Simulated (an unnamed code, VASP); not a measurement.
**GaAs in VASP and in the unnamed code**

File INCAR:

```
  PREC = Accurate
  ENCUT = 500
  EDIFF = 1E-6
  ISMEAR = 0
  SIGMA = 0.01
  LREAL = F
  LASPH = T
  NELM = 120
  ALGO = Normal
  ISIF = 2
  LWAVE = F
  LCHARG = F
  GGA = PS
  NBANDS = 16
  GGA_COMPAT = F
```

The input KPOINTS:

```
regular mesh
0
Gamma
  10 10 10
```

POSCAR

```
GaAs
1.0
    0.0000000000      2.8386248158      2.8012231336
    2.8386248158      0.0000000000      2.8012231336
    2.8386248158      2.8386248158      0.0000000000
Ga As
1 1
Direct
    0.0000000000      0.0000000000      0.0000000000
    0.2500000000      0.2500000000      0.2500000000
```

Input for the unnamed code:

```yaml
crystal:
  lattice:
    - [0.0, 2.8386248158, 2.8012231336]
    - [2.8386248158, 0.0, 2.8012231336]
    - [2.8386248158, 2.8386248158, 0.0]
  atoms:
    - { symbol: Ga, position: [0.0, 0.0, 0.0] }
    - { symbol: As, position: [0.25, 0.25, 0.25] }
basis:
  ecutwfc: 600.0
kpoints:
  mp_grid: { grid: [10, 10, 10] }
  band_path:
    path:
      - [0.0, 0.0, 0.0]
      - [0.0, 0.0, 0.0]
      - [0.4258229613, 0.4258229613, 0.0]
      - [0.0, 0.4338009451, 0.4338009451]
      - [0.5, 0.5, 0.5]
      - [0.0, 0.0, 0.5]
      - [0.0053499421, 0.0053499421, 0.0]
      - [-0.0053499421, -0.0053499421, 0.0]
      - [0.0053499421, 0.0053499421, 0.0]
      - [-0.0053499421, -0.0053499421, 0.0]
    npoints: 1
hamiltonian:
  xc: pbesol
scf:
  occupations: { method: fixed }
  n_extra_bands: 5
output:
  forces: true
  stress: true
  eigenvalues: true
```

Alike in both runs: task single point; functional PBEsol; k mesh 10 × 10 × 10; no spin polarisation.

|  | VASP | unnamed code |
| --- | --- | --- |
| version | VASP 6.6.1 | unnamed code |
| potentials or method | VASP PAW PBE potentials, release 64 (Ga_d, As) | scalar-relativistic, plane waves, PAW |
| plane-wave cutoff (eV) | 500 | 600 |
| occupations | gaussian, width 0.01 eV | fixed |
| valence electrons in the cell | 18 | 28 |

```tsv
	VASP	unnamed code	unnamed code less VASP
gap on the k mesh at the Fermi level (eV)	0.41	0.40	-0.014
least direct gap on the mesh (eV)	0.41	0.40	-0.014
pressure (GPa)	0.4	0.3	-0.15
traceless stress, the component that is largest in VASP (GPa)	0.52	0.52	+0.001
```

VASP's potentials were made for PBE, not for PBEsol. VASP's potentials hold 18 valence electrons a cell and the unnamed code's 28, so a difference there can come from the potentials and not from the codes.

Run times:

|  | VASP | unnamed code |
| --- | --- | --- |
| wall time | not given | 4.8 s |
| run on | 1 core | 4 threads |
| processor | Intel Xeon 8259CL | Arm Neoverse V2 |
| launch command | `mpirun -np 1 vasp_std > vasp.out` | `dft run input.yaml --threads 4 --pin off --max-ram 8192MiB --backend cpu --events-out ev --progress --plain --runs-dir out` |

Each time is that of a single run on a host shared with other jobs, which can slow it. A run may also have computed things that aren't shown. The unnamed code was a development build. These times show the scale of the cost.
